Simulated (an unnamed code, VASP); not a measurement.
# One calculation of Zr, two programs

INCAR

```
SYSTEM = Zr
ALGO = Fast
EDIFF = 1E-6
ENCUT = 520
GGA = PS
ISIF = 2
ISMEAR = 0
LASPH = .True.
LCHARG = .False.
LREAL = .False.
LWAVE = .False.
NBANDS = 12
NELM = 100
PREC = Accurate
SIGMA = 0.15
```

KPOINTS

```
k-points
0
Gamma
  18 18 18
  0 0 0
```

POSCAR

```
Zr
1.0
    0.0000000000      2.2550000000      2.3452000000
    2.2550000000      0.0000000000      2.3452000000
    2.2550000000      2.2550000000      0.0000000000
Zr
1
Direct
    0.0000000000      0.0000000000      0.0000000000
```

Input for the unnamed code:

```yaml
crystal:
  lattice:
    - [0.0, 2.255, 2.3452]
    - [2.255, 0.0, 2.3452]
    - [2.255, 2.255, 0.0]
  atoms:
    - { symbol: Zr, position: [0.0, 0.0, 0.0] }
basis:
  ecutwfc: 420
kpoints:
  mp_grid: { grid: [18, 18, 18] }
hamiltonian:
  xc: pbesol
scf:
  occupations: { method: gaussian, width: 0.15 }
output:
  forces: true
  stress: true
  eigenvalues: true
```

Change from the starting cell: strain +0.000 along x and y, +0.040 along z, atoms carried along.

Alike in both runs: task single point; functional PBEsol; k mesh 18 × 18 × 18; occupations gaussian, width 0.15 eV; no spin polarisation.

|  | VASP | unnamed code |
| --- | --- | --- |
| version | VASP 6.6.1 | unnamed code |
| potentials or method | VASP PAW PBE potentials, release 64 (Zr_sv) | scalar-relativistic, plane waves, PAW |
| plane-wave cutoff (eV) | 520 | 420 |
| valence electrons in the cell | 12 | 12 |

|  | VASP | unnamed code | unnamed code less VASP |
| --- | --- | --- | --- |
| gap on the k mesh at the Fermi level (eV) | none | none | - |
| pressure (GPa) | -5.9 | -6.0 | -0.08 |
| traceless stress, the component that is largest in VASP (GPa) | -0.89 | -0.89 | +0.007 |

VASP's potentials were made for PBE, not for PBEsol. A gap of «none» marks a metal or a gap that the smearing closes.
